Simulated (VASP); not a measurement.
Here is a VASP 6.6.1 calculation.

Contents of INCAR:

```
SYSTEM = Sn7BO15
PREC = Accurate
ENCUT = 520
EDIFF = 1E-6
ISMEAR = -1
SIGMA = 0.01
LREAL = .FALSE.
LASPH = .TRUE.
NELM = 200
ALGO = Normal
ISIF = 2
LWAVE = .FALSE.
LCHARG = .FALSE.
ISPIN = 2
MAGMOM = 0 0 0 0 0.01 0 0 0.06 0.14 0.01 0.03 0.07 0.03 0.02 0.07 0.06 0.14 0.01 0.02 0.1 0.04 0.12 0
LORBIT = 11
NUPDOWN = 1.0
GGA = PE
NBANDS = 116
GGA_COMPAT = .FALSE.
```

File KPOINTS:

```
regular mesh
0
G
  1 1 1
  0 0 0
```

Contents of POSCAR:

```
Sn7BO15
1.0
    4.8274600320      4.8274600320      0.0000000000
   -4.8274600320      4.8274600320      0.0000000000
    0.0000000000      0.0000000000      6.4759066843
Sn O B
7 15 1
Direct
    0.0186337342      0.5002421053      0.2453510532
    0.5005821089     -0.0014537382      0.2509900826
   -0.0027128379     -0.0095130589     -0.0011625546
    0.5119011437      0.4594933356     -0.0015916618
    0.0158597308      0.5010781485      0.7511058625
    0.5011323506     -0.0017690014      0.7463102857
   -0.0012726177      0.0047343927      0.4989855063
    0.0014736864      0.8033765494      0.2560494045
    0.5180043947      0.2902635279      0.2436571448
   -0.0030725813      0.1958889058      0.2465431005
    0.4762328358      0.6861108633      0.3041739152
    0.3033671238     -0.0210572925     -0.0018194569
    0.8139540952      0.5184213591     -0.0004511941
    0.2064443282      0.5035897083     -0.0022934233
    0.6929592870     -0.0458282149     -0.0012750745
    0.0036522458      0.8044944581      0.7418309554
    0.5246272619      0.2903140219      0.7530651882
   -0.0041129881      0.1962338672      0.7517696666
    0.4778994528      0.6847307972      0.6907531429
    0.3009971139      0.0085947392      0.4992122139
    0.2259046997      0.5161225046      0.4982594551
    0.6984663218     -0.0105538556      0.4986693305
    0.4036315649      0.6291968963      0.4979115838
```

Potentials or basis: VASP PAW PBE potentials, release 64 (Sn_d, O, B).

Run with:

```bash
$ cat potpaw_PBE.64/Sn_d/POTCAR potpaw_PBE.64/O/POTCAR potpaw_PBE.64/B/POTCAR > POTCAR
$ mpirun -np 1 vasp_gam > vasp.out
```

(1) What does it give for the pressure?

(2) Estimate the largest force.

Results:

(1) 3.2 GPa.

(2) 0.942 eV/Å.

Caveat: the k points lie up to 0.97 Å⁻¹ apart, too coarse for converged energies, forces and pressures; the total moment is fixed, so each spin has its own Fermi level and the state may be an excited one.

The PBE single point behind this (23 atoms in its input) took 4.9 min of wall time on one MPI rank of Intel Xeon 8481C. The host was shared with other jobs, which can slow a run.
